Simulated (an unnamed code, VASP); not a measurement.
Two plane-wave programs on TiPt3

```
Ti Pt
1.0
     3.89700    0.00000    0.00000
     0.00000    3.89700    0.00000
     0.00000    0.00000    3.89700
Ti Pt
1 3
Direct
  0.00000 0.00000 0.00000
  0.00000 0.50000 0.50000
  0.50000 0.00000 0.50000
  0.50000 0.50000 0.00000
```

Alike in both runs: task single point; functional PBEsol; k mesh 12 × 12 × 12; occupations gaussian, width 0.1 eV; no spin polarisation.

```csv
,VASP,unnamed code
version,VASP 6.6.1,unnamed code
potentials or method,"VASP PAW PBE potentials, release 64 (Ti_sv, Pt)","scalar-relativistic, plane waves, PAW"
plane-wave cutoff (eV),550,420
valence electrons in the cell,42,66
```

|  | VASP | unnamed code | unnamed code less VASP |
| --- | --- | --- | --- |
| gap on the k mesh at the Fermi level (eV) | none | none | - |
| pressure (GPa) | 0.2 | 0.5 | +0.25 |

VASP's potentials were made for PBE, not for PBEsol. A gap of «none» marks a metal or a gap that the smearing closes. With one functional, cell and mesh, what is left measures potentials, basis and numerics. VASP's potentials hold 42 valence electrons a cell and the unnamed code's 66, so a difference there can come from the potentials and not from the codes.

Neither program's run includes spin-orbit coupling.

Cost of the runs:

- unnamed code: 8.6 s of wall time on 1 thread of an Arm Neoverse V2, started by `dft run input.yaml --threads 1 --pin off --max-ram 2560MiB --backend cpu --events-out ev --progress --plain --runs-dir out`.

Each time is that of a single run on a shared host, so it is rough. A time includes anything else that the run computed. The unnamed code was a development build. These times show the scale of the cost.
